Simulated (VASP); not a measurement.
# SnO2 (Pmmm) in VASP: a series of runs, part 2 of 2

VASP 6.6.1. The steps go on from the part before.

**3. Dielectric tensor, PBE**

The input, INCAR:

```
SYSTEM = SnO2
ALGO = Normal
EDIFF = 1E-8
ENCUT = 520
GGA = PE
ISIF = 2
ISMEAR = 0
LASPH = .TRUE.
LCHARG = .FALSE.
LEPSILON = .TRUE.
LREAL = .FALSE.
LWAVE = .FALSE.
NELM = 100
PREC = Accurate
SIGMA = 0.01
```

The input, KPOINTS:

```
k-points
0
G
  9 6 5
  0 0 0
```

The input, POSCAR:

```
SnO2
1.0
    3.0232700000      0.0000000000      0.0000000000
    0.0000000000      4.9646800000      0.0000000000
    0.0000000000      0.0000000000      5.9769600000
Sn O
1 2
Direct
    0.5000000000      0.5000000000      0.0000000000
    0.0000000000      0.5000000000      0.7757200000
    0.0000000000      0.5000000000      0.2242800000
```

Potentials or basis: VASP PAW PBE potentials, release 64 (Sn_d, O).

Run with:

```sh
$ cat potpaw_PBE.64/Sn_d/POTCAR potpaw_PBE.64/O/POTCAR > POTCAR
$ mpirun -np 1 vasp_std > vasp.out
```

OUTCAR:

```text
SYSTEM = SnO2
   EDIFF = 1E-8
   ENCUT = 520
   GGA = PE
   ISIF = 2
   ISMEAR = 0
   LASPH = .TRUE.
   LEPSILON = .TRUE.
   LREAL = .FALSE.
   NELM = 100
   PREC = Accurate

 ion  position               nearest neighbor table
   1  0.500  0.500  0.000-   2 2.02   3 2.02   2 2.02   3 2.02
   2  0.000  0.500  0.776-   1 2.02   1 2.02
   3  0.000  0.500  0.224-   1 2.02   1 2.02

  LATTYP: Found a simple orthorhombic cell.
 ALAT       =     3.0232700000
 B/A-ratio  =     1.6421556791
 C/A-ratio  =     1.9769851849

  Lattice vectors:

 A1 = (   3.0232700000,   0.0000000000,   0.0000000000)
 A2 = (   0.0000000000,   4.9646800000,   0.0000000000)
 A3 = (   0.0000000000,   0.0000000000,   5.9769600000)

Analysis of symmetry for initial positions (statically):
=====================================================================
 Subroutine PRICEL returns:
 Original cell was already a primitive cell.

 Routine SETGRP: Setting up the symmetry group for a
 simple orthorhombic supercell.

 Subroutine GETGRP returns: Found  8 space group operations
 (whereof  8 operations were pure point group operations)
 out of a pool of  8 trial point group operations.

The static configuration has the point symmetry D_2h.

Analysis of symmetry for dynamics (positions and initial velocities):
=====================================================================
 Subroutine PRICEL returns:
 Original cell was already a primitive cell.

 Routine SETGRP: Setting up the symmetry group for a
 simple orthorhombic supercell.

 Subroutine GETGRP returns: Found  8 space group operations
 (whereof  8 operations were pure point group operations)
 out of a pool of  8 trial point group operations.

The dynamic configuration has the point symmetry D_2h.

 Subroutine INISYM returns: Found  8 space group operations
 (whereof  8 operations are pure point group operations),
 and found     1 'primitive' translations

----------------------------------------------------------------------------------------

                                     Primitive cell

  volume of cell :      89.7116

  direct lattice vectors                    reciprocal lattice vectors
     3.023270000  0.000000000  0.000000000     0.330767679  0.000000000  0.000000000
     0.000000000  4.964680000  0.000000000     0.000000000  0.201422851  0.000000000
     0.000000000  0.000000000  5.976960000     0.000000000  0.000000000  0.167309134

  length of vectors
     3.023270000  4.964680000  5.976960000     0.330767679  0.201422851  0.167309134

  position of ions in fractional coordinates (direct lattice)
     0.500000000  0.500000000  0.000000000
     0.000000000  0.500000000  0.775720000
     0.000000000  0.500000000  0.224280000

  ion indices of the primitive-cell ions
   primitive index   ion index
                 1           1
                 2           2
[... 589 lines left out ...]
      5     -21.5398      2.00000
      6     -18.3831      2.00000
[... 9 lines left out ...]
     16       5.5271      0.00000
     17       7.1758      0.00000

 [... further k-points ...]

  FORCE on cell =-STRESS in cart. coord.  units (eV):
  Direction    XX          YY          ZZ          XY          YZ          ZX
  --------------------------------------------------------------------------------------
  -------------------------------------------------------------------------------------
  Total        0.5778334      0.2338285      0.4496764     -0.0000000      0.0000000      0.0000000
  in kB       10.3196436      4.1759894      8.0308613     -0.0000000      0.0000000      0.0000000
  external PRESSURE =       7.5088315 kB  Pullay stress =       0.0000000 kB

 VOLUME and BASIS-vectors are now :
 -----------------------------------------------------------------------------
  energy-cutoff  :      520.00
  volume of cell :       89.71
      direct lattice vectors                 reciprocal lattice vectors
     3.023270000  0.000000000  0.000000000     0.330767679  0.000000000  0.000000000
     0.000000000  4.964680000  0.000000000     0.000000000  0.201422851  0.000000000
     0.000000000  0.000000000  5.976960000     0.000000000  0.000000000  0.167309134

 POSITION                                       TOTAL-FORCE (eV/Angst)
 -----------------------------------------------------------------------------------
      1.51164      2.48234      0.00000         0.000000      0.000000      0.000000
      0.00000      2.48234      4.63645        -0.000000      0.000000     -0.094854
      0.00000      2.48234      1.34051         0.000000      0.000000      0.094854
 -----------------------------------------------------------------------------------
    total drift:                                0.000000     -0.000000     -0.000000

  FREE ENERGIE OF THE ION-ELECTRON SYSTEM (eV)
  ---------------------------------------------------
  free  energy   TOTEN  =       -16.1452854239 eV

  energy  without entropy=      -16.1452854239  energy(sigma->0) =      -16.14528542

 HEAD OF MICROSCOPIC STATIC DIELECTRIC TENSOR (INDEPENDENT PARTICLE, excluding Hartree and local field effects)
 ------------------------------------------------------
           3.753471    -0.000000     0.000000
           0.000000     2.134797     0.000000
           0.000000     0.000000     3.405019
 ------------------------------------------------------

 Free energy of the ion-electron system (eV)
  ---------------------------------------------------
  ---------------------------------------------------
  free energy    TOTEN  =        -0.70548071 eV

  energy without entropy =       -0.70548071

------------------------ aborting loop because EDIFF is reached ----------------------------------------

--------------------------------------- Ionic step        2  -------------------------------------------

------------------------ aborting loop because EDIFF is reached ----------------------------------------

--------------------------------------- Ionic step        3  -------------------------------------------

 Free energy of the ion-electron system (eV)
  ---------------------------------------------------
  ---------------------------------------------------
  free energy    TOTEN  =        -0.29275248 eV

  energy without entropy =       -0.29275248

------------------------ aborting loop because EDIFF is reached ----------------------------------------

 PIEZOELECTRIC TENSOR FIELD DIRECTION 3  (e Angst)
 -----------------------------------------------------------------------------
     0.00137  0.00000  0.00000           ( -0.00002  0.00000  0.00000)
     0.00000 -0.00039  0.00000           (  0.00000 -0.00002  0.00000)
     0.00000  0.00000 -0.00192           (  0.00000  0.00000 -0.00004)

 PIEZOELECTRIC TENSOR FIELD DIRECTION 3  (C/m^2)
 -----------------------------------------------------------------------------
     0.00025  0.00000  0.00000
     0.00000 -0.00007  0.00000
     0.00000  0.00000 -0.00034

 MACROSCOPIC STATIC DIELECTRIC TENSOR (including local field effects in DFT)
 ------------------------------------------------------
           3.628834     0.000000     0.000000
           0.000000     1.762196     0.000000
           0.000000     0.000000     2.087845
 ------------------------------------------------------

 PIEZOELECTRIC TENSOR (including local field effects)  for field in x, y, z        (e  Angst)
          XX          YY          ZZ          XY          YZ          ZX
  --------------------------------------------------------------------------------
  x     0.00000     0.00000     0.00000     0.00000     0.00000     0.00000
  y     0.00000     0.00000     0.00000     0.00000     0.00000     0.00000
  z     0.00000     0.00000     0.00000     0.00000     0.00000     0.00000

 PIEZOELECTRIC TENSOR (including local field effects)  for field in x, y, z        (C/m^2)
          XX          YY          ZZ          XY          YZ          ZX
  --------------------------------------------------------------------------------
  x     0.00000     0.00000     0.00000     0.00000     0.00000     0.00000
  y     0.00000     0.00000     0.00000     0.00000     0.00000     0.00000
  z     0.00000     0.00000     0.00000     0.00000     0.00000     0.00000

 BORN EFFECTIVE CHARGES (including local field effects) (in |e|, cummulative output)
 ---------------------------------------------------------------------------------
 ion    1
    1     4.81102     0.00000     0.00000
    2    -0.00000     1.09086     0.00000
    3     0.00000     0.00000     1.62249
 ion    2
    1    -2.40551     0.00000     0.00000
    2     0.00000    -0.54543     0.00000
    3     0.00000     0.00000    -0.81124
 ion    3
    1    -2.40551     0.00000     0.00000
    2     0.00000    -0.54543     0.00000
    3     0.00000     0.00000    -0.81124
```

OSZICAR:

```text
N       E                     dE             d eps       ncg     rms          rms(c)
DAV:   1     0.252170581972E+03    0.25217E+03   -0.13502E+04  2040   0.171E+03
DAV:   2     0.871941767402E+01   -0.24345E+03   -0.23781E+03  2711   0.411E+02
DAV:   3    -0.195556594849E+02   -0.28275E+02   -0.28078E+02  2171   0.153E+02
[... 12 lines left out ...]
RMM:  11    -0.292759486973E+00    0.49409E-04    0.58964E-07  3599   0.430E-03    0.462E-04
RMM:  12    -0.292752386134E+00    0.71008E-05   -0.39003E-06  3951   0.139E-03    0.172E-04
RMM:  13    -0.292752564851E+00   -0.17872E-06   -0.49400E-06  3700   0.576E-04    0.105E-04
RMM:  14    -0.292752416328E+00    0.14852E-06    0.13489E-07  3185   0.273E-04    0.269E-05
RMM:  15    -0.292752351905E+00    0.64423E-07   -0.86407E-07  2140   0.134E-04    0.118E-05
RMM:  16    -0.292752475007E+00   -0.12310E-06   -0.19436E-07  1347   0.109E-04    0.232E-06
```

Wall time 18 min (1 thread of Oxide Virtual Turin-like, shared host); peak memory 0.39 GiB.

What came out:

```yaml
Band_gap_on_the_k_mesh: 1.29 eV (least direct gap 1.85 eV)
Electronic_dielectric_tensor_diagonal: 3.63, 1.76, 2.09
Born_charges_mean_of_the_diagonal: Sn +2.51; O -1.25 e
```

Electronic dielectric tensor:
```
3.63 0.00 0.00
0.00 1.76 0.00
0.00 0.00 2.09
```

Born effective charge tensors (e):
atom 1, Sn
```
4.81 0.00 0.00
0.00 1.09 0.00
0.00 0.00 1.62
```
atom 2, O
```
-2.41  0.00  0.00
 0.00 -0.55  0.00
 0.00  0.00 -0.81
```
atom 3, O
```
-2.41  0.00  0.00
 0.00 -0.55  0.00
 0.00  0.00 -0.81
```

Caveat: spin-orbit coupling is left out, which moves the levels of the heavy elements. A k mesh can miss the band edges.
